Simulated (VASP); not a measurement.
MgPt3N:

```xyz
5
Lattice="4.0870 0.0000 0.0000 0.0000 4.0870 0.0000 0.0000 0.0000 4.0870" Properties=species:S:1:pos:R:3 pbc="T T T"
Mg    0.0000    0.0000    0.0000
Pt    0.0000    2.0435    2.0435
Pt    2.0435    2.0435    0.0000
Pt    2.0435    0.0000    2.0435
N     2.0435    2.0435    2.0435
```

The cell was generated, and may not be a known phase.

- Program: VASP 6.6.1
- Task: relaxation of cell and atoms
- Functional: PBE
- Potentials or basis: VASP PAW PBE potentials, release 64 (Mg, Pt, N)
- Cutoff: 600 eV
- k mesh: 4 × 4 × 4
- Occupations: gaussian, width 0.1 eV
- Spin: no spin polarisation

At the start: pressure 18.0 GPa; volume 13.65 Å³/atom.

Q: How do energy, volume and symmetry change on relaxing?

A: Over 4 steps the energy falls by 59.2 meV/atom and the volume is 14.80 Å³/atom (+8.4 %); space group Pm-3m (No. 221, to 0.1 Å) before and after.

The path:
```
step  energy change (eV)  largest force (eV/Å)  pressure (GPa)  volume (Å³)
   1              0.0000                0.0000           18.02        68.27
   2              0.3699                0.0000          -17.51        84.60
   3             -0.2956                0.0000           -0.56        74.20
   4             -0.2960                0.0000           -0.07        74.00
```

Final structure:
```
CELL_PARAMETERS angstrom
4.19838 0.00000 0.00000
0.00000 4.19838 0.00000
0.00000 0.00000 4.19838
ATOMIC_POSITIONS crystal
Mg 0.00000 0.00000 0.00000
Pt 0.00000 0.50000 0.50000
Pt 0.50000 0.50000 0.00000
Pt 0.50000 0.00000 0.50000
N 0.50000 0.50000 0.50000
```

Caveat: the k points lie up to 0.37 Å⁻¹ apart in the final cell, too coarse for converged energies and pressures of a metal.

Cost: the PBE cell relaxation behind this (5 atoms in its input) took 62 s of wall time on one MPI rank of Intel Xeon 8481C. The command was `mpirun -np 1 vasp_std > vasp.out`. The host was shared, so the time is rough.
